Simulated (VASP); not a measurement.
# NaBe2Se2 (P-6m2) in VASP: notebook

The runs below take NaBe2Se2 through relaxation of cell and atoms, with revPBE, BLYP.

Program: VASP 6.6.1. These are calculated values, not measurements. Logs are shortened: lines on timing, memory, paths and dates and some standing lists are left out, and cuts for length are marked.

### Step 1. The cell of the first run

Symmetry: P-6m2, No. 187, hexagonal system. Conventional cell: a = 3.672 Å, b = 3.672 Å, c = 8.011 Å, α = 90.00°, β = 90.00°, γ = 120.00°. Na (site symmetry -6m2) has 6 Se at 3.04 Å and 6 Be at 3.54 Å and 6 Na at 3.67 Å within 4.0 Å. Be (site symmetry 3m) has 3 Se at 2.22 Å and 1 Be at 2.35 Å within 2.9 Å. Within 2.9 Å of Se (site symmetry 3m) lie 3 Be at 2.22 Å.

### Step 2. Relaxation of cell and atoms, revPBE

INCAR

```
SYSTEM = NaBe2Se2
PREC     = Accurate       ! precision mode
ENCUT    = 600            ! plane-wave cutoff, eV
EDIFF    = 1E-6           ! SCF threshold, eV
ISMEAR   = -1             ! smearing method
SIGMA    = 0.05           ! smearing width, eV
LREAL    = .FALSE.        ! projectors in reciprocal space
LASPH    = .TRUE.         ! aspherical terms in the spheres
NELM     = 60             ! most SCF steps
ALGO     = Normal         ! electronic algorithm
ISIF     = 3              ! what is computed and relaxed
LWAVE    = .FALSE.        ! write WAVECAR
LCHARG   = .FALSE.        ! write CHGCAR
GGA      = RE             ! functional
IBRION   = 2              ! ionic algorithm
NSW      = 60             ! ionic steps
EDIFFG   = -0.01          ! ionic threshold
```

KPOINTS

```
regular mesh
0
G
  6 6 3
  0 0 0
```

POSCAR

```
NaBe2Se2
1.0
    3.6722800000      0.0000000000      0.0000000000
   -1.8361400000      3.1802800000      0.0000000000
    0.0000000000      0.0000000000      8.0111600000
Na Be Se
1 2 2
Direct
    0.0000000000      0.0000000000      0.5000000000
    0.3333300000      0.6666700000      0.1463900000
    0.3333300000      0.6666700000      0.8536100000
    0.6666700000      0.3333300000      0.2285200000
    0.6666700000      0.3333300000      0.7714800000
```

Potentials or basis: VASP PAW PBE potentials, release 64 (Na_pv, Be, Se).

Started as:

```bash
$ cat potpaw_PBE.64/Na_pv/POTCAR potpaw_PBE.64/Be/POTCAR potpaw_PBE.64/Se/POTCAR > POTCAR
$ mpirun -np 1 vasp_std > vasp.out
```

OUTCAR:

```text
SYSTEM = NaBe2Se2
   PREC = Accurate
   ENCUT = 600
   EDIFF = 1E-6
   ISMEAR = -1
   LREAL = .FALSE.
   LASPH = .TRUE.
   NELM = 60
   ISIF = 3
   GGA = RE
   IBRION = 2
   NSW = 60
   EDIFFG = -0.01

 ion  position               nearest neighbor table
   1  0.000  0.000  0.500-
   2  0.333  0.667  0.146-   4 2.22   4 2.22   4 2.22   3 2.35
   3  0.333  0.667  0.854-   5 2.22   5 2.22   5 2.22   2 2.35
   4  0.667  0.333  0.229-   2 2.22   2 2.22   2 2.22
   5  0.667  0.333  0.771-   3 2.22   3 2.22   3 2.22

  LATTYP: Found a hexagonal cell.
 ALAT       =     3.6722800000
 C/A-ratio  =     2.1815221062

  Lattice vectors:

 A1 = (   3.6722800000,   0.0000000000,   0.0000000000)
 A2 = (  -1.8361400000,   3.1802800000,   0.0000000000)
 A3 = (   0.0000000000,   0.0000000000,   8.0111600000)

Analysis of symmetry for initial positions (statically):
=====================================================================
 Subroutine PRICEL returns:
 Original cell was already a primitive cell.

 Routine SETGRP: Setting up the symmetry group for a
 hexagonal supercell.

 Subroutine GETGRP returns: Found  4 space group operations
 (whereof  4 operations were pure point group operations)
 out of a pool of 24 trial point group operations.

The static configuration has the point symmetry C_2v.

Analysis of symmetry for dynamics (positions and initial velocities):
=====================================================================
 Subroutine PRICEL returns:
 Original cell was already a primitive cell.

 Routine SETGRP: Setting up the symmetry group for a
 hexagonal supercell.

 Subroutine GETGRP returns: Found  4 space group operations
 (whereof  4 operations were pure point group operations)
 out of a pool of 24 trial point group operations.

The dynamic configuration has the point symmetry C_2v.

 Subroutine INISYM returns: Found  4 space group operations
 (whereof  4 operations are pure point group operations),
 and found     1 'primitive' translations

----------------------------------------------------------------------------------------

                                     Primitive cell

  volume of cell :      93.5614

  direct lattice vectors                    reciprocal lattice vectors
     3.672280000  0.000000000  0.000000000     0.272310390  0.157218861  0.000000000
[... 107 lines left out ...]
   ISMEAR =    -1;   SIGMA  =   0.05  broadening in eV -4-tet -1-fermi 0-gaus
   EFERMI_NEDOS =   21; number of points for ismear=-14 and -15
   IALGO  =     38    algorithm
   IMIX   =      4    mixing-type and parameters
     AMIX     =   0.40;   BMIX     =  1.00
     AMIX_MAG =   1.60;   BMIX_MAG =  1.00
  volume/ion in A,a.u.               =      18.71       126.28
  Fermi-wavevector in a.u.,A,eV,Ry     =   1.025538  1.937987 14.309642  1.051729
  Thomas-Fermi vector in A             =   2.159384
   LORBIT       =      0    0 simple, 1 ext, 2 COOP (PROOUT), +10 PAW based schemes
   GGA     = RE    functional components
   LHFCALC =     F    Hartree Fock is set to
   AEXX    =    0.0000 exact exchange contribution
   IVDW    =     0    specifies the selected vdW correction
   LEPSILON=     F    determine dielectric tensor
   LRPA    =     F    only Hartree local field effects (RPA)
 conjugate gradient relaxation of ions
 non-spin polarized calculation
  energy-cutoff  :      600.00
  volume of cell :       93.56
 maximum number of plane-waves:      3147
 NGX is ok and might be reduce to    30

--------------------------------------- Ionic step        1  -------------------------------------------

 number of electron      22.9999994 magnetization

 Free energy of the ion-electron system (eV)
  ---------------------------------------------------
  ext. energy  EPLUGINS =         0.00000000
  ---------------------------------------------------
  free energy    TOTEN  =       -17.33119016 eV

  energy without entropy =      -17.32650027  energy(sigma->0) =      -17.32884522

------------------------ aborting loop because EDIFF is reached ----------------------------------------

  FORCE on cell =-STRESS in cart. coord.  units (eV):
  Direction    XX          YY          ZZ          XY          YZ          ZX
  --------------------------------------------------------------------------------------
  -------------------------------------------------------------------------------------
  Total        0.9788688      0.9791943      0.7358207      0.0002860      0.0000000      0.0000000
  in kB       16.7624894     16.7680631     12.6004488      0.0048979      0.0000000      0.0000000
  external PRESSURE =      15.3770004 kB  Pullay stress =       0.0000000 kB
[... 260 lines left out ...]
--------------------------------------- Ionic step        8  -------------------------------------------

 number of electron      22.9999999 magnetization

 Free energy of the ion-electron system (eV)
  ---------------------------------------------------
  ext. energy  EPLUGINS =         0.00000000
  ---------------------------------------------------
  free energy    TOTEN  =       -17.34466285 eV

  energy without entropy =      -17.33944047  energy(sigma->0) =      -17.34205166

 E-fermi :   3.7194     XC(G=0):  -8.6782

 val. band max:        3.4512215595   @ k =  -0.1667   0.5000   0.3333
 cond. band min:       3.7595381124   @ k =  -0.3333   0.3333   0.0000
 fundamental gap:      0.3083165528
 Fermi energy:         3.7194260066

 k-point     1 :       0.0000    0.0000    0.0000
  band No.  band energies     occupation
      1     -21.3519      2.00000
      2     -21.3519      2.00000
      3     -21.3416      2.00000
      4     -10.7629      2.00000
      5     -10.4396      2.00000
      6      -2.0768      2.00000
      7       0.7714      2.00000
      8       1.4574      2.00000
      9       1.4574      2.00000
     10       1.7509      2.00000
     11       1.7510      2.00000
     12       3.3369      1.99905
     13       6.5683      0.00000
     14       6.5746      0.00000
[... 401 lines left out ...]
      2     -21.3630      2.00000
      3     -21.3351      2.00000
      4      -9.8040      2.00000
      5      -9.6080      2.00000
      6      -2.5143      2.00000
      7      -2.0957      2.00000
      8      -0.6997      2.00000
      9      -0.3140      2.00000
     10      -0.0522      2.00000
     11       1.1027      2.00000
     12       3.4512      1.99068
     13       6.4676      0.00000
     14       7.3612      0.00000
     15       7.6429      0.00000

 [... further k-points ...]
[... 5 lines left out ...]
  --------------------------------------------------------------------------------------
  -------------------------------------------------------------------------------------
  Total       -0.0094068     -0.0092452      0.0037050      0.0001399      0.0000000      0.0000000
  in kB       -0.1562121     -0.1535282      0.0615259      0.0023236      0.0000000      0.0000000
  external PRESSURE =      -0.0827381 kB  Pullay stress =       0.0000000 kB
[... 20 lines left out ...]
  FREE ENERGIE OF THE ION-ELECTRON SYSTEM (eV)
  ---------------------------------------------------
  free  energy   TOTEN  =       -17.3446628514 eV

  energy  without entropy=      -17.3394404714  energy(sigma->0) =      -17.34205166

 reached required accuracy - stopping structural energy minimisation
```

CONTCAR:

```text
NaBe2Se2
   1.00000000000000
     3.7040914031916903   -0.0000095422294652    0.0000000000000000
    -1.8520539653880626    3.2078245111305974    0.0000000000000000
     0.0000000000000000    0.0000000000000000    8.1198363547066634
  Na              Be              Se
     1     2     2
Direct
     0.9999996778295103    0.0000003221704889    0.5000000000000000
     0.3333334739628239    0.6666665260371580    0.1453724955875466
     0.3333334739628239    0.6666665260371580    0.8546275044124535
     0.6666666871224208    0.3333333128775975    0.2272271348724652
     0.6666666871224208    0.3333333128775975    0.7727728651275348

  0.00000000E+00  0.00000000E+00  0.00000000E+00
  0.00000000E+00  0.00000000E+00  0.00000000E+00
  0.00000000E+00  0.00000000E+00  0.00000000E+00
  0.00000000E+00  0.00000000E+00  0.00000000E+00
  0.00000000E+00  0.00000000E+00  0.00000000E+00
```

Wall time 2 min (1 thread of Intel Xeon Platinum 8488C (Sapphire Rapids), shared host); peak memory 0.26 GiB.

What came out:

| Quantity | Value |
| --- | --- |
| Free energy | -17.3447 eV |
| Relaxed volume | 19.30 Å³/atom |
| Relaxed cell | a = 3.704 Å, b = 3.704 Å, c = 8.120 Å, α = 90.00°, β = 90.00°, γ = 120.00° |
| Space group after relaxing (to 0.1 Å) | P-6m2 (No. 187) |
| Energy gained by relaxing | 2.7 meV/atom |
| Ionic steps | 8 |
| Pressure after relaxing | 0.0 GPa |
| Band gap on the k mesh | zero (an odd number of electrons rules out a gap without spin polarisation) |

The path:
```csv
step,energy change (eV),largest force (eV/Å),pressure (GPa),volume (Å³)
1,0.0000,0.0385,1.54,93.56
2,-0.0122,0.0336,0.11,96.01
3,-0.0122,0.0353,0.01,96.17
4,-0.0122,0.0347,0.04,96.11
5,-0.0129,0.0306,0.01,96.27
6,-0.0132,0.0261,-0.01,96.43
7,-0.0133,0.0191,-0.01,96.44
8,-0.0135,0.0011,-0.01,96.48
```

Final structure:
```yaml
crystal:
  lattice:
    - [3.70409, -0.00001, 0.00000]
    - [-1.85205, 3.20782, 0.00000]
    - [0.00000, 0.00000, 8.11984]
  atoms:
    - { symbol: Na, position: [0.00000, 0.00000, 0.50000] }
    - { symbol: Be, position: [0.33333, 0.66667, 0.14537] }
    - { symbol: Be, position: [0.33333, 0.66667, 0.85463] }
    - { symbol: Se, position: [0.66667, 0.33333, 0.22723] }
    - { symbol: Se, position: [0.66667, 0.33333, 0.77277] }
```

Levels at points of the mesh, in eV from the Fermi level:
| k point | band 7 | band 8 | band 9 | band 10 | band 11 | band 12 | band 13 | band 14 | band 15 |
| --- | --- | --- | --- | --- | --- | --- | --- | --- | --- |
| (0.00, 0.00, 0.00) | -2.95 | -2.26 | -2.26 | -1.97 | -1.97 | -0.38 | 2.85 | 2.86 | 3.68 |
| (0.50, 0.00, 0.00) | -6.10 | -4.05 | -3.61 | -3.24 | -2.09 | -0.77 | 1.65 | 2.77 | 3.63 |
| (0.50, 0.50, 0.00) | -6.10 | -4.05 | -3.61 | -3.24 | -2.09 | -0.77 | 1.65 | 2.77 | 3.63 |

Caveat: the PAW data sets were made with another functional, which shifts forces and pressure a little.

### Step 3. Relaxation of cell and atoms, BLYP

INCAR

```
SYSTEM = NaBe2Se2
PREC = Accurate ; ENCUT = 600
EDIFF = 1E-6 ; ISMEAR = -1
SIGMA = 0.05 ; LREAL = .FALSE.
LASPH = .TRUE. ; NELM = 80
ALGO = Normal ; ISIF = 3
LWAVE = .FALSE. ; LCHARG = .FALSE.
GGA = B5 ; ALDAX = 1.0
AGGAX = 1.0 ; AGGAC = 1.0
ALDAC = 0.0 ; IBRION = 2
NSW = 60 ; EDIFFG = -0.01
```

KPOINTS is that of step 2.

POSCAR is that of step 2.

Potentials or basis: VASP PAW PBE potentials, release 64 (Na_pv, Be, Se).

Started as:

```bash
$ cat potpaw_PBE.64/Na_pv/POTCAR potpaw_PBE.64/Be/POTCAR potpaw_PBE.64/Se/POTCAR > POTCAR
$ mpirun -np 1 vasp_std > vasp.out
```

OUTCAR:

```text
SYSTEM = NaBe2Se2
   PREC = Accurate
   ENCUT = 600
   EDIFF = 1E-6
   ISMEAR = -1
   LREAL = .FALSE.
   LASPH = .TRUE.
   NELM = 80
   ISIF = 3
   GGA = B5
   IBRION = 2
   NSW = 60
   EDIFFG = -0.01

 ion  position               nearest neighbor table
   1  0.000  0.000  0.500-
   2  0.333  0.667  0.146-   4 2.22   4 2.22   4 2.22   3 2.35
   3  0.333  0.667  0.854-   5 2.22   5 2.22   5 2.22   2 2.35
   4  0.667  0.333  0.229-   2 2.22   2 2.22   2 2.22
   5  0.667  0.333  0.771-   3 2.22   3 2.22   3 2.22

  LATTYP: Found a hexagonal cell.
 ALAT       =     3.6722800000
 C/A-ratio  =     2.1815221062

  Lattice vectors:

 A1 = (   3.6722800000,   0.0000000000,   0.0000000000)
 A2 = (  -1.8361400000,   3.1802800000,   0.0000000000)
 A3 = (   0.0000000000,   0.0000000000,   8.0111600000)

Analysis of symmetry for initial positions (statically):
=====================================================================
 Subroutine PRICEL returns:
 Original cell was already a primitive cell.

 Routine SETGRP: Setting up the symmetry group for a
 hexagonal supercell.

 Subroutine GETGRP returns: Found  4 space group operations
 (whereof  4 operations were pure point group operations)
 out of a pool of 24 trial point group operations.

The static configuration has the point symmetry C_2v.

Analysis of symmetry for dynamics (positions and initial velocities):
=====================================================================
 Subroutine PRICEL returns:
 Original cell was already a primitive cell.

 Routine SETGRP: Setting up the symmetry group for a
 hexagonal supercell.

 Subroutine GETGRP returns: Found  4 space group operations
 (whereof  4 operations were pure point group operations)
 out of a pool of 24 trial point group operations.

The dynamic configuration has the point symmetry C_2v.

 Subroutine INISYM returns: Found  4 space group operations
[... 135 lines left out ...]
 non-spin polarized calculation
  energy-cutoff  :      600.00
  volume of cell :       93.56
 maximum number of plane-waves:      3147
 NGX is ok and might be reduce to    30

--------------------------------------- Ionic step        1  -------------------------------------------

 number of electron      22.9999994 magnetization

 Free energy of the ion-electron system (eV)
  ---------------------------------------------------
  ext. energy  EPLUGINS =         0.00000000
  ---------------------------------------------------
  free energy    TOTEN  =       -16.41320406 eV

  energy without entropy =      -16.40818398  energy(sigma->0) =      -16.41069402

------------------------ aborting loop because EDIFF is reached ----------------------------------------

  FORCE on cell =-STRESS in cart. coord.  units (eV):
  Direction    XX          YY          ZZ          XY          YZ          ZX
  --------------------------------------------------------------------------------------
  -------------------------------------------------------------------------------------
  Total        1.3866457      1.3868976      1.0961566      0.0002241      0.0000000      0.0000000
  in kB       23.7454026     23.7497169     18.7709658      0.0038368      0.0000000      0.0000000
  external PRESSURE =      22.0886951 kB  Pullay stress =       0.0000000 kB
[... 182 lines left out ...]
--------------------------------------- Ionic step        6  -------------------------------------------

 number of electron      23.0000003 magnetization

 Free energy of the ion-electron system (eV)
  ---------------------------------------------------
  ext. energy  EPLUGINS =         0.00000000
  ---------------------------------------------------
  free energy    TOTEN  =       -16.44044298 eV

  energy without entropy =      -16.43423830  energy(sigma->0) =      -16.43734064

 E-fermi :   3.9304     XC(G=0):  -8.2011

 val. band max:        3.7028591303   @ k =   0.5000   0.3333   0.3333
 cond. band min:       3.9691252712   @ k =   0.3333   0.0000   0.0000
 fundamental gap:      0.2662661408
 Fermi energy:         3.9303660707

 k-point     1 :       0.0000    0.0000    0.0000
  band No.  band energies     occupation
      1     -21.5038      2.00000
      2     -21.5038      2.00000
      3     -21.4960      2.00000
      4     -10.4777      2.00000
      5     -10.1830      2.00000
      6      -1.7166      2.00000
      7       1.0212      2.00000
      8       1.6879      2.00000
      9       1.6879      2.00000
     10       1.9574      2.00000
     11       1.9574      2.00000
     12       3.5427      1.99914
     13       6.8167      0.00000
     14       6.8305      0.00000
[... 401 lines left out ...]
      2     -21.5143      2.00000
      3     -21.4900      2.00000
      4      -9.5648      2.00000
      5      -9.3954      2.00000
      6      -2.1509      2.00000
      7      -1.7671      2.00000
      8      -0.3788      2.00000
      9      -0.0309      2.00000
     10       0.2665      2.00000
     11       1.3214      2.00000
     12       3.7029      1.97909
     13       6.7410      0.00000
     14       7.6653      0.00000
     15       7.8881      0.00000

 [... further k-points ...]
[... 5 lines left out ...]
  --------------------------------------------------------------------------------------
  -------------------------------------------------------------------------------------
  Total       -0.0075104     -0.0075709      0.0135491     -0.0000524      0.0000000      0.0000000
  in kB       -0.1233214     -0.1243143      0.2224764     -0.0008604      0.0000000      0.0000000
  external PRESSURE =      -0.0083864 kB  Pullay stress =       0.0000000 kB
[... 20 lines left out ...]
  FREE ENERGIE OF THE ION-ELECTRON SYSTEM (eV)
  ---------------------------------------------------
  free  energy   TOTEN  =       -16.4404429794 eV

  energy  without entropy=      -16.4342383042  energy(sigma->0) =      -16.43734064

 reached required accuracy - stopping structural energy minimisation
```

It took 2.7 min on 1 thread of Intel Xeon Platinum 8488C (Sapphire Rapids), shared host; peak memory 0.26 GiB.

Results:

```yaml
Free_energy: -16.4404 eV
Relaxed_volume: 19.51 Å³/atom
Relaxed_cell: a = 3.718 Å, b = 3.718 Å, c = 8.149 Å, α = 90.00°, β = 90.00°, γ = 120.00°
Space_group_after_relaxing_to_0.1_Å: P-6m2 (No. 187)
Energy_gained_by_relaxing: 5.4 meV/atom
Ionic_steps: 6
Pressure_after_relaxing: 0.0 GPa
Largest_force_after_relaxing: 0.006 eV/Å
Band_gap_on_the_k_mesh: zero (an odd number of electrons rules out a gap without spin polarisation)
```

Forces on the atoms (eV/Å):
```
Na   0.000  0.000  0.000
Be   0.000  0.000 -0.006
Be   0.000  0.000  0.006
Se   0.000  0.000 -0.001
Se   0.000  0.000  0.001
```

Step by step:
```tsv
step	energy change (eV)	largest force (eV/Å)	pressure (GPa)	volume (Å³)
1	0.0000	0.1016	2.21	93.56
2	-0.0258	0.0292	0.17	97.10
3	-0.0259	0.0242	-0.01	97.38
4	-0.0259	0.0257	0.03	97.30
5	-0.0270	0.0094	0.01	97.47
6	-0.0272	0.0057	0.00	97.57
```

Final structure:
```
Na Be Se
1.0
     3.71829    0.00000    0.00000
    -1.85915    3.22013    0.00000
     0.00000    0.00000    8.14926
Na Be Se
1 2 2
Cartesian
  -1.8591 3.2201 4.0746
  0.0000 2.1468 1.1917
  0.0000 2.1468 6.9576
  1.8591 1.0734 1.8698
  1.8591 1.0734 6.2794
```

Caveat: the PAW data sets were made with another functional, which shifts forces and pressure a little.

The gap in the log of VASP goes by the Fermi energy; the results here count the filled bands.